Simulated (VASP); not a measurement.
# BN: single point with PBE+D3(BJ)

The system is BN, a slab with vacuum.

```
B N
1.0
     2.50818    0.00000    0.00000
    -1.25409    2.17215    0.00000
     0.00000    0.00000   28.00000
B N
1 1
Cartesian
  0.0000 1.4481 14.0000
  1.2541 0.7240 14.0000
```

- Program: VASP 6.6.1
- Task: single point
- Functional: PBE
- Dispersion: D3(BJ)
- Potentials or basis: VASP PAW PBE potentials, release 64 (B, N)
- Cutoff: 520 eV
- k mesh: 12 × 12 × 1
- Occupations: gaussian, width 0.02 eV
- Spin: no spin polarisation

The band gap on the k mesh is 4.67 eV, direct. The dispersion energy per atom is -0.077 eV.

Levels at points of the mesh, in eV from the valence-band top:
| k point | band 1 | band 2 | band 3 | band 4 | band 5 | band 6 | band 7 | band 8 | band 9 |
| --- | --- | --- | --- | --- | --- | --- | --- | --- | --- |
| (0.00, 0.00, 0.00) | -17.64 | -5.22 | -1.35 | -1.35 | 4.69 | 5.57 | 5.83 | 6.21 | 6.44 |
| (0.50, 0.00, 0.00) | -14.57 | -8.87 | -4.13 | -0.90 | 4.79 | 9.70 | 12.46 | 12.90 | 13.13 |

It took 39 s on 1 thread of Intel(R) Xeon(R) 6975P-C (Granite Rapids) (shared host), peak memory 0.27 GiB.
